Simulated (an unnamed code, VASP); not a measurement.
As3O2 in VASP and in the unnamed code

```
As O
1.0
     3.18927    0.00000    0.00000
    -1.59464    2.76199    0.00000
     0.00000    0.00000   18.32443
As O
6 4
Cartesian
  0.0000 1.8413 17.4760
  1.5946 0.9207 8.3138
  0.0000 1.8413 10.0107
  1.5946 0.9207 0.8484
  0.0000 1.8413 13.7433
  1.5946 0.9207 4.5811
  0.0000 1.8413 3.3925
  1.5946 0.9207 12.5547
  0.0000 1.8413 5.7697
  1.5946 0.9207 14.9319
```

Change from the starting cell: species swapped into the B3Ru2 type (P6_3/mmc, No. 194).

Alike in both runs: functional PBE; k mesh 12 × 12 × 2; occupations gaussian, width 0.1 eV; no spin polarisation.

The unnamed code relaxed the structure, and its values are those at the end. VASP's run is a single point on that final structure, the one shown.

```csv
,VASP,unnamed code
version,VASP 6.6.1,unnamed code
potentials or method,"VASP PAW PBE potentials, release 64 (As, O)","scalar-relativistic, plane waves, PAW"
plane-wave cutoff (eV),520,420
valence electrons in the cell,54,114
```

```tsv
	VASP	unnamed code	unnamed code less VASP
gap on the k mesh at the Fermi level (eV)	none	none	-
pressure (GPa)	0.2	0.0	-0.17
rms of the force components (eV/Å)	0.035	0.001	-0.0345
```

A gap of «none» marks a metal or a gap that the smearing closes. VASP's potentials hold 54 valence electrons a cell and the unnamed code's 114, so a difference there can come from the potentials and not from the codes.

How long it took:

|  | VASP | unnamed code |
| --- | --- | --- |
| wall time | not given | 6.8 min |
| run on | 1 core | 1 thread |
| processor | virtual AMD Turin | Arm Neoverse N1 |
| launch command | `mpirun -np 1 vasp_std > vasp.out` | `dft run input.yaml --threads 1 --pin off --max-ram 2560MiB --backend cpu --events-out ev --progress --plain --runs-dir out` |

Each run was timed once on a host shared with other jobs, which can slow it. The unnamed code's time covers its whole relaxation, of 9 steps. The unnamed code was a development build. These times show the scale of the cost.
